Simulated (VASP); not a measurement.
Here is a VASP 6.6.1 calculation.

POSCAR

```
GaAs
1.0
    0.0407043703      2.8314093944      2.8314093944
    2.8314093944      0.0407043703      2.8314093944
    2.8314093944      2.8314093944      0.0407043703
Ga As
1 1
Direct
    0.0009681766      0.0009681766      0.0009681766
    0.2490318234      0.2490318234      0.2490318234
```

Contents of INCAR.step1:

```
SYSTEM = GaAs
PREC = Accurate
ENCUT = 550
ISMEAR = 0
SIGMA = 0.02
LREAL = .FALSE.
LASPH = .TRUE.
NELM = 120
NBANDS = 16
GGA = PE
ALGO = Normal
EDIFF = 1E-5
LWAVE = .TRUE.
LCHARG = .FALSE.
GGA_COMPAT = .FALSE.
```

File INCAR.step2:

```
SYSTEM = GaAs
PREC = Accurate
ENCUT = 550
EDIFF = 1E-6
ISMEAR = 0
SIGMA = 0.02
LREAL = .FALSE.
LASPH = .TRUE.
NELM = 120
ALGO = Normal
ISIF = 2
LWAVE = .FALSE.
LCHARG = .TRUE.
METAGGA = R2SCAN
LMIXTAU = .TRUE.
LELF = .TRUE.
LVHAR = .TRUE.
NBANDS = 16
ISTART = 1
GGA_COMPAT = .FALSE.
```

KPOINTS

```
Automatic mesh
0
G
  9 9 9
  0 0 0
```

Potentials or basis: VASP PAW PBE potentials, release 64 (Ga_d, As).

Launch:

```sh
$ cat potpaw_PBE.64/Ga_d/POTCAR potpaw_PBE.64/As/POTCAR > POTCAR
$ cp INCAR.step1 INCAR
$ mpirun -np 1 vasp_std > vasp.out
$ cp INCAR.step2 INCAR
$ mpirun -np 1 vasp_std > vasp.out
```

Task: What does it give for the band gap on the k mesh?

Result: 1.05 eV, direct.

Task: What does it give for the pressure?

Result: 1.9 GPa.

Forces on the atoms (eV/Å):
```
Ga   0.001  0.001  0.001
As  -0.001 -0.001 -0.001
```

Caveat: the cell differs from its parent crystal (strained cell); the PAW data sets were made with another functional, which shifts forces and pressure a little. A k mesh can miss the band edges.

The r2SCAN single point behind this (2 atoms in its input) needed 6.9 min (wall time) on one MPI rank of AMD EPYC 7R13. The host was shared with other jobs.
